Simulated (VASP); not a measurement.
# SrBi2O6 in VASP: a series of runs

Runs on SrBi2O6. Level: PBE. Tasks: single point.

All numbers are computed with VASP 6.6.1; they aren't measurements. Logs are shortened: lines on timing, memory, paths and dates and some standing lists are left out, and cuts for length are marked.

**1. The cell of the first run**

The cell holds a disordered packing, 9 atoms: a = 5.025 Å, b = 4.962 Å, c = 6.010 Å, α = 89.60°, β = 85.80°, γ = 90.73°.

**2. Single point, PBE**

File INCAR:

```
SYSTEM = SrBi2O6
PREC     = Accurate       ! precision mode
ENCUT    = 520            ! plane-wave cutoff, eV
EDIFF    = 1E-6           ! SCF threshold, eV
ISMEAR   = -1             ! smearing method
SIGMA    = 0.1            ! smearing width, eV
LREAL    = .FALSE.        ! projectors in reciprocal space
LASPH    = .TRUE.         ! aspherical terms in the spheres
NELM     = 120            ! most SCF steps
ALGO     = Normal         ! electronic algorithm
ISIF     = 2              ! what is computed and relaxed
LWAVE    = .FALSE.        ! write WAVECAR
LCHARG   = .TRUE.         ! write CHGCAR
GGA      = PE             ! functional
LELF     = .TRUE.         ! ELF
LVHAR    = .TRUE.       
NBANDS   = 48             ! bands
GGA_COMPAT= .FALSE.
```

File KPOINTS:

```
regular mesh
0
G
  3 3 3
  0 0 0
```

File POSCAR:

```
SrBi2O6
1.0
    5.0076970000      0.1409540000     -0.3983680000
   -0.1834030000      4.9521110000      0.2493120000
    0.9202910000     -0.2231200000      5.9347870000
Sr Bi O
1 2 6
Direct
    0.2205573028      0.3413552573      0.8939340215
    0.7791782603      0.0773454955      0.5053638024
    0.2816723046      0.7146276071      0.3450074947
    0.6437291154      0.0956662321      0.1058264333
    1.0060048995      0.8698011166      0.8397055031
    0.3506631941      0.8207689093      0.7016633380
    0.7400204014      0.5628375636      0.6191597590
    0.9382667762      0.4860454584      0.2772791161
    0.7144867307      0.5577546570      0.9884534560
```

Potentials or basis: VASP PAW PBE potentials, release 64 (Sr_sv, Bi_d, O).

Launch:

```console
cat potpaw_PBE.64/Sr_sv/POTCAR potpaw_PBE.64/Bi_d/POTCAR potpaw_PBE.64/O/POTCAR > POTCAR
mpirun -np 1 vasp_std > vasp.out
```

OUTCAR:

```text
SYSTEM = SrBi2O6
   PREC = Accurate
   ENCUT = 520
   EDIFF = 1E-6
   ISMEAR = -1
   LREAL = .FALSE.
   LASPH = .TRUE.
   NELM = 120
   ISIF = 2
   GGA = PE

 ion  position               nearest neighbor table
   1  0.221  0.341  0.894-   5 2.60   6 2.69   8 2.72   9 2.79   9 2.79   4 2.84   5 2.87   6 2.90
                             7 3.17   7 3.22   4 3.30   3 3.32   2 3.58   3 3.76   2 3.77   3 4.14
   2  0.779  0.077  0.505-   7 2.51   8 2.53   4 2.54   5 2.60   7 2.64   6 2.68   3 3.21   3 3.27
                             1 3.58   1 3.77   1 4.34
   3  0.282  0.715  0.345-   8 2.12   6 2.26   4 2.91   2 3.21   2 3.27   1 3.32   1 3.76   1 4.14

   4  0.644  0.096  0.106-   2 2.54   1 2.84   3 2.91   1 3.30
   5  0.006  0.870  0.840-   6 1.88   2 2.60   1 2.60   1 2.87
   6  0.351  0.821  0.702-   5 1.88   3 2.26   2 2.68   1 2.69   1 2.90
   7  0.740  0.563  0.619-   2 2.51   2 2.64   1 3.17   1 3.22
   8  0.938  0.486  0.277-   3 2.12   2 2.53   1 2.72
   9  0.714  0.558  0.988-   1 2.79   1 2.79

  LATTYP: Found a triclinic cell.
 ALAT       =     5.0254944371
 B/A-ratio  =     1.6141104665
 C/A-ratio  =     0.9873204686
 COS(alpha) =     0.0028276937
 COS(beta)  =     0.0128221391
 COS(gamma) =     0.6738191801

  Lattice vectors:

 A1 = (   5.0076970000,   0.1409540000,  -0.3983680000)
 A2 = (   5.9279880000,  -0.0821660000,   5.5364190000)
 A3 = (   0.1834030000,  -4.9521110000,  -0.2493120000)

Analysis of symmetry for initial positions (statically):
=====================================================================
 Subroutine PRICEL returns:
 Original cell was already a primitive cell.

 Routine SETGRP: Setting up the symmetry group for a
 triclinic supercell.

 Subroutine GETGRP returns: Found  1 space group operations
 (whereof  1 operations were pure point group operations)
 out of a pool of  2 trial point group operations.

The static configuration has the point symmetry C_1 .

Analysis of symmetry for dynamics (positions and initial velocities):
=====================================================================
 Subroutine PRICEL returns:
 Original cell was already a primitive cell.

 Routine SETGRP: Setting up the symmetry group for a
 triclinic supercell.

 Subroutine GETGRP returns: Found  1 space group operations
 (whereof  1 operations were pure point group operations)
 out of a pool of  2 trial point group operations.

The dynamic configuration has the point symmetry C_1 .

 Subroutine INISYM returns: Found  1 space group operations
 (whereof  1 operations are pure point group operations),
 and found     1 'primitive' translations

----------------------------------------------------------------------------------------

                                     Primitive cell

  volume of cell :     149.4384

  direct lattice vectors                    reciprocal lattice vectors
     5.007697000  0.140954000 -0.398368000     0.197040094  0.008819002 -0.030222909
    -0.183403000  4.952111000  0.249312000    -0.005003053  0.201328678  0.008344818
     0.920291000 -0.223120000  5.934787000     0.013436335 -0.007865564  0.166118800

  length of vectors
     5.025494437  4.961773523  6.009859798     0.199539464  0.201563645  0.166846810

  position of ions in fractional coordinates (direct lattice)
     0.220557303  0.341355257  0.893934022
     0.779178260  0.077345495  0.505363802
     0.281672305  0.714627607  0.345007495
     0.643729115  0.095666232  0.105826433
     0.006004899  0.869801117  0.839705503
     0.350663194  0.820768909  0.701663338
     0.740020401  0.562837564  0.619159759
     0.938266776  0.486045458  0.277279116
     0.714486731  0.557754657  0.988453456

  ion indices of the primitive-cell ions
   primitive index   ion index
                 1           1
                 2           2
                 3           3
                 4           4
                 5           5
                 6           6
                 7           7
                 8           8
                 9           9

----------------------------------------------------------------------------------------

 KPOINTS: regular mesh

Automatic generation of k-mesh.
 Grid dimensions read from file:
 generate k-points for:    3    3    3

 Generating k-lattice:

  Cartesian coordinates                     Fractional coordinates (reciprocal lattice)
     0.065680031  0.002939667 -0.010074303     0.333333333  0.000000000  0.000000000
    -0.001667684  0.067109559  0.002781606     0.000000000  0.333333333 -0.000000000
     0.004478778 -0.002621855  0.055372933    -0.000000000  0.000000000  0.333333333

  Length of vectors
     0.066513155  0.067187882  0.055615603

  Shift w.r.t. Gamma in fractional coordinates (k-lattice)
     0.000000000  0.000000000  0.000000000

 Subroutine IBZKPT returns following result:
 ===========================================

 Found     14 irreducible k-points:

 Following reciprocal coordinates:
            Coordinates               Weight
  0.000000  0.000000  0.000000      1.000000
  0.333333 -0.000000  0.000000      2.000000
 -0.000000  0.333333 -0.000000      2.000000
  0.333333  0.333333  0.000000      2.000000
 -0.333333  0.333333  0.000000      2.000000
  0.000000  0.000000  0.333333      2.000000
  0.333333 -0.000000  0.333333      2.000000
 -0.333333  0.000000  0.333333      2.000000
 -0.000000  0.333333  0.333333      2.000000
  0.333333  0.333333  0.333333      2.000000
 -0.333333  0.333333  0.333333      2.000000
  0.000000 -0.333333  0.333333      2.000000
  0.333333 -0.333333  0.333333      2.000000
 -0.333333 -0.333333  0.333333      2.000000
   k-points           NKPTS =     14   k-points in BZ     NKDIM =     14   number of bands    NBANDS=     48
   number of dos      NEDOS =    301   number of ions     NIONS =      9
   total plane-waves  NPLWV =  76800
   dimension x,y,z NGX =    40 NGY =   40 NGZ =   48
   dimension x,y,z NGXF=    80 NGYF=   80 NGZF=   96
   ions per type =               1   2   6
   NGX,Y,Z   is equivalent  to a cutoff of  13.23, 13.40, 13.28 a.u.
   NGXF,Y,Z  is equivalent  to a cutoff of  26.46, 26.80, 26.56 a.u.
 SYSTEM =  SrBi2O6
   PREC   = accura    normal or accurate (medium, high low for compatibility)
   ISTART =      0    job   : 0-new  1-cont  2-samecut
   ICHARG =      2    charge: 1-file 2-atom 10-const
   ISPIN  =      1    spin polarized calculation?
   LNONCOLLINEAR =      F non collinear calculations
   LSORBIT =      F    spin-orbit coupling
   LASPH  =      T    aspherical Exc in radial PAW
   ENCUT  =  520.0 eV  38.22 Ry    6.18 a.u.   9.34  9.23 11.17*2*pi/ulx,y,z
   NELM   =    120;   NELMIN=  2; NELMDL= -5     # of ELM steps
   EDIFF  = 0.1E-05   stopping-criterion for ELM
   LREAL  =      F    real-space projection
   EDIFFG = 0.1E-04   stopping-criterion for IOM
   NSW    =      0    number of steps for IOM
   IBRION =     -1    ionic relax: 0-MD 1-quasi-New 2-CG
   NFREE  =      0    steps in history (QN), initial steepest desc. (CG)
   ISIF   =      2    stress and relaxation
   ISYM   =      2    0-nonsym 1-usesym 2-fastsym
   POTIM  = 0.5000    time-step for ionic-motion
   TEBEG  =    0.0;   TEEND  =   0.0 temperature during run
   PSTRESS=    0.0 pullay stress
   NELECT =      76.0000    total number of electrons
   NUPDOWN=      -1.0000    fix difference up-down
   EMIN   =  10.00;   EMAX   =-10.00  energy-range for DOS
   EFERMI =   0.00;   METHOD = LEGACY
   ISMEAR =    -1;   SIGMA  =   0.10  broadening in eV -4-tet -1-fermi 0-gaus
   EFERMI_NEDOS =   21; number of points for ismear=-14 and -15
   IALGO  =     38    algorithm
   IMIX   =      4    mixing-type and parameters
     AMIX     =   0.40;   BMIX     =  1.00
     AMIX_MAG =   1.60;   BMIX_MAG =  1.00
  volume/ion in A,a.u.               =      16.60       112.05
  Fermi-wavevector in a.u.,A,eV,Ry     =   1.306748  2.469396 23.233192  1.707591
  Thomas-Fermi vector in A             =   2.437530
   LORBIT       =      0    0 simple, 1 ext, 2 COOP (PROOUT), +10 PAW based schemes
   GGA     = PE    functional components
   LHFCALC =     F    Hartree Fock is set to
   AEXX    =    0.0000 exact exchange contribution
   IVDW    =     0    specifies the selected vdW correction
   LEPSILON=     F    determine dielectric tensor
   LRPA    =     F    only Hartree local field effects (RPA)
 non-spin polarized calculation
  energy-cutoff  :      520.00
  volume of cell :      149.44
 maximum number of plane-waves:      4044
 NGX is ok and might be reduce to    40

 number of electron      76.0000000 magnetization

 Free energy of the ion-electron system (eV)
  ---------------------------------------------------
  ext. energy  EPLUGINS =         0.00000000
  ---------------------------------------------------
  free energy    TOTEN  =       -41.06352816 eV

  energy without entropy =      -40.88567536  energy(sigma->0) =      -40.97460176

 E-fermi :   3.8539     XC(G=0): -10.0213

 val. band max:        3.8426427028   @ k =   0.3333  -0.0000   0.0000
 cond. band min:       3.8584363671   @ k =   0.3333  -0.0000   0.3333
 fundamental gap:      0.0157936643
 Fermi energy:         3.8538777373

 k-point     1 :       0.0000    0.0000    0.0000
  band No.  band energies     occupation
      1     -30.2647      2.00000
      2     -19.3810      2.00000
      3     -19.3018      2.00000
      4     -19.2453      2.00000
      5     -19.2270      2.00000
      6     -19.2148      2.00000
[... 40 lines left out ...]
     47       9.4049      0.00000
     48      10.0913      0.00000

 k-point     2 :       0.3333   -0.0000    0.0000
  band No.  band energies     occupation
      1     -30.2639      2.00000
      2     -19.3572      2.00000
      3     -19.3018      2.00000
      4     -19.2721      2.00000
      5     -19.2293      2.00000
      6     -19.2147      2.00000
[... 40 lines left out ...]
     47       9.6286      0.00000
     48      10.4180      0.00000

 k-point     3 :      -0.0000    0.3333   -0.0000
  band No.  band energies     occupation
      1     -30.2634      2.00000
      2     -19.3695      2.00000
      3     -19.2966      2.00000
      4     -19.2694      2.00000
      5     -19.2164      2.00000
      6     -19.2076      2.00000
[... 40 lines left out ...]
     47      10.0739      0.00000
     48      10.3365      0.00000

 k-point     4 :       0.3333    0.3333    0.0000
  band No.  band energies     occupation
      1     -30.2626      2.00000
      2     -19.3500      2.00000
      3     -19.3008      2.00000
      4     -19.2655      2.00000
      5     -19.2333      2.00000
      6     -19.2055      2.00000
[... 448 lines left out ...]
     47       9.2799      0.00000
     48      10.0807      0.00000

 k-point    13 :       0.3333   -0.3333    0.3333
  band No.  band energies     occupation
      1     -30.2626      2.00000
      2     -19.3585      2.00000
      3     -19.2965      2.00000
      4     -19.2474      2.00000
      5     -19.2295      2.00000
      6     -19.2044      2.00000
[... 40 lines left out ...]
     47       9.6524      0.00000
     48      10.4806      0.00000

 k-point    14 :      -0.3333   -0.3333    0.3333
  band No.  band energies     occupation
      1     -30.2626      2.00000
      2     -19.3496      2.00000
      3     -19.3007      2.00000
      4     -19.2646      2.00000
      5     -19.2326      2.00000
      6     -19.2049      2.00000
[... 40 lines left out ...]
     47       9.8426      0.00000
     48      10.4141      0.00000

------------------------ aborting loop because EDIFF is reached ----------------------------------------

  FORCE on cell =-STRESS in cart. coord.  units (eV):
  Direction    XX          YY          ZZ          XY          YZ          ZX
  --------------------------------------------------------------------------------------
  -------------------------------------------------------------------------------------
  Total       -4.3566216     -5.9990281     -3.6910795      2.9243690      5.9275800      1.7992349
  in kB      -46.7087560    -64.3175293    -39.5732624     31.3531105     63.5515118     19.2901823
  external PRESSURE =     -50.1998492 kB  Pullay stress =       0.0000000 kB

 VOLUME and BASIS-vectors are now :
 -----------------------------------------------------------------------------
  energy-cutoff  :      520.00
  volume of cell :      149.44
      direct lattice vectors                 reciprocal lattice vectors
     5.007697000  0.140954000 -0.398368000     0.197040094  0.008819002 -0.030222909
    -0.183403000  4.952111000  0.249312000    -0.005003053  0.201328678  0.008344818
     0.920291000 -0.223120000  5.934787000     0.013436335 -0.007865564  0.166118800

 POSITION                                       TOTAL-FORCE (eV/Angst)
 -----------------------------------------------------------------------------------
      1.86456      1.52206      5.30255        -0.139110      0.000585      0.470730
      4.35278      0.38009      2.70811        -0.229877      0.829984     -0.815878
      1.59697      3.50164      2.11350         1.068245      0.668346     -0.696577
      3.30345      0.54087      0.39547        -0.625880     -0.146760      1.369375
      0.64332      4.12084      5.19793         1.707011      0.791747     -0.498110
      2.25122      3.95741      4.22916        -1.756780      0.648987      0.504438
      4.17238      2.75340      3.52010        -0.296033     -1.536640      0.620809
      4.86459      2.47734      1.39299         0.536373     -0.625638     -0.345216
      4.38530      2.64223      5.72069        -0.263950     -0.630611     -0.609571
 -----------------------------------------------------------------------------------
    total drift:                               -0.000361     -0.000692      0.000129

  FREE ENERGIE OF THE ION-ELECTRON SYSTEM (eV)
  ---------------------------------------------------
  free  energy   TOTEN  =       -41.0635281574 eV

  energy  without entropy=      -40.8856753594  energy(sigma->0) =      -40.97460176
```

Run time: 2.4 min. Hardware: 1 thread of Intel Xeon 8481C, shared host; peak memory 0.31 GiB.

What came out:

* Free energy: -41.0635 eV
* Pressure: -5.0 GPa
* Largest force: 1.947 eV/Å
* Band gap on the k mesh: zero (bands 38 and 39 overlap by 0.08 eV)

Forces on the atoms (eV/Å):
```
Sr  -0.139  0.001  0.471
Bi  -0.230  0.830 -0.816
Bi   1.068  0.668 -0.697
O   -0.626 -0.147  1.369
O    1.707  0.792 -0.498
O   -1.757  0.649  0.504
O   -0.296 -1.537  0.621
O    0.536 -0.626 -0.345
O   -0.264 -0.631 -0.610
```

Levels at points of the mesh, in eV from the Fermi level:
```
           k point  band 36  band 37  band 38  band 39  band 40  band 41
(0.00, 0.00, 0.00)    -0.70    -0.55    -0.06     0.25     0.62     1.17
```

Caveat: the k points lie up to 0.42 Å⁻¹ apart; spin-orbit coupling is left out, which moves the levels of the heavy elements.

(Part 1 of 2 ends here.)

The gap in the log of VASP goes by the Fermi energy; the results here count the filled bands.